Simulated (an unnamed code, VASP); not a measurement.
## ZnO in VASP and in the unnamed code

```xyz
4
Lattice="3.2500 0.0000 0.0000 -1.6250 2.8146 0.0000 0.0000 0.0000 5.2382" Properties=species:S:1:pos:R:3 pbc="T T T"
Zn    0.0000    1.8764    0.0069
Zn    1.6250    0.9382    2.6260
O     0.0000    1.8764    1.9941
O     1.6250    0.9382    4.6132
```

Alike in both runs: functional PBE; k mesh 8 × 8 × 5; occupations gaussian, width 0.05 eV; no spin polarisation.

The unnamed code relaxed the structure, and its values are those at the end. VASP's run is a single point on that final structure, the one shown.

|  | VASP | unnamed code |
| --- | --- | --- |
| version | VASP 6.6.1 | unnamed code |
| potentials or method | VASP PAW PBE potentials, release 64 (Zn, O_h) | scalar-relativistic, plane waves, PAW |
| plane-wave cutoff (eV) | 1340 | 420 |
| valence electrons in the cell | 36 | 36 |

|  | VASP | unnamed code | unnamed code less VASP |
| --- | --- | --- | --- |
| pressure (GPa) | 4.8 | 3.9 | -0.85 |

The unnamed code's warnings: stress scf threshold loose.

Run times:

|  | VASP | unnamed code |
| --- | --- | --- |
| wall time | not given | 2.1 s |
| run on | 1 core | 8 threads |
| processor | Intel Xeon 6975P-C (Granite Rapids) | Arm Neoverse V1 |
| launch command | `mpirun -np 1 vasp_std > vasp.out` | `dft run input.yaml --threads 8 --pin off --max-ram 16384MiB --backend cpu --events-out ev --progress --plain --runs-dir out` |

Each time is that of a single run on a host shared with other jobs, which can slow it. The unnamed code's time covers its whole relaxation, of 4 steps. The unnamed code was a development build.
